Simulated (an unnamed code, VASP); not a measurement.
Two plane-wave programs on Al3GaN4

```xyz
16
Lattice="-5.0381 0.0000 -0.0001 0.0000 -3.1249 0.0000 -1.5180 0.0000 10.8208" Properties=species:S:1:pos:R:3 pbc="T T T"
Al   -2.5226   -1.5625    7.6641
Al   -2.5193   -1.5625    2.2537
Al   -5.0350   -1.5625    0.4555
Al   -5.0383   -1.5625    5.8659
Al   -5.0382   -3.1249    8.5535
Al   -5.0349   -3.1249    3.1431
Ga   -2.5279   -3.1249   10.3636
Ga   -2.5246   -3.1249    4.9532
N    -4.4866   -3.1249   10.3642
N    -4.4833   -3.1249    4.9538
N    -4.4247   -1.5625    7.6634
N    -4.4214   -1.5625    2.2530
N    -1.8875   -1.5625    0.4868
N    -1.8908   -1.5625    5.8972
N    -1.9025   -3.1249    8.5222
N    -1.8992   -3.1249    3.1118
```

Alike in both runs: task single point; functional r2SCAN; k mesh 5 × 7 × 2; occupations gaussian, width 0.05 eV; no spin polarisation.

|  | VASP | unnamed code |
| --- | --- | --- |
| version | VASP 6.6.1 | unnamed code |
| potentials or method | VASP PAW PBE potentials, release 64 (Al, Ga_d, N) | scalar-relativistic, plane waves, PAW |
| plane-wave cutoff (eV) | 520 | 500 |
| valence electrons in the cell | 84 | 84 |

```csv
,VASP,unnamed code,unnamed code less VASP
gap on the k mesh at the Fermi level (eV),0.08,0.08,+0.002
least direct gap on the mesh (eV),0.29,0.29,+0.004
pressure (GPa),9.7,9.7,+0.01
"traceless stress, the component that is largest in VASP (GPa)",7.22,7.29,+0.073
rms of the force components (eV/Å),1.688,1.689,+0.0008
```

VASP's potentials were made for PBE, not for r2SCAN. Atom by atom the forces differ by 0.031 eV/Å (rms over components). With one functional, cell and mesh, what is left measures potentials, basis and numerics.

Time and hardware:

|  | VASP | unnamed code |
| --- | --- | --- |
| wall time | not given | 36 s |
| run on | 1 core | 2 threads |
| processor | virtual AMD Turin | Arm Neoverse V1 |
| launch command | `mpirun -np 1 vasp_std > vasp.out` | `dft run input.yaml --threads 2 --pin off --max-ram 5120MiB --backend cpu --events-out ev --progress --plain --runs-dir out` |

Each run was timed once on a shared host, so it is rough. A time includes anything else that the run computed. The unnamed code was a development build. These times show the scale of the cost.
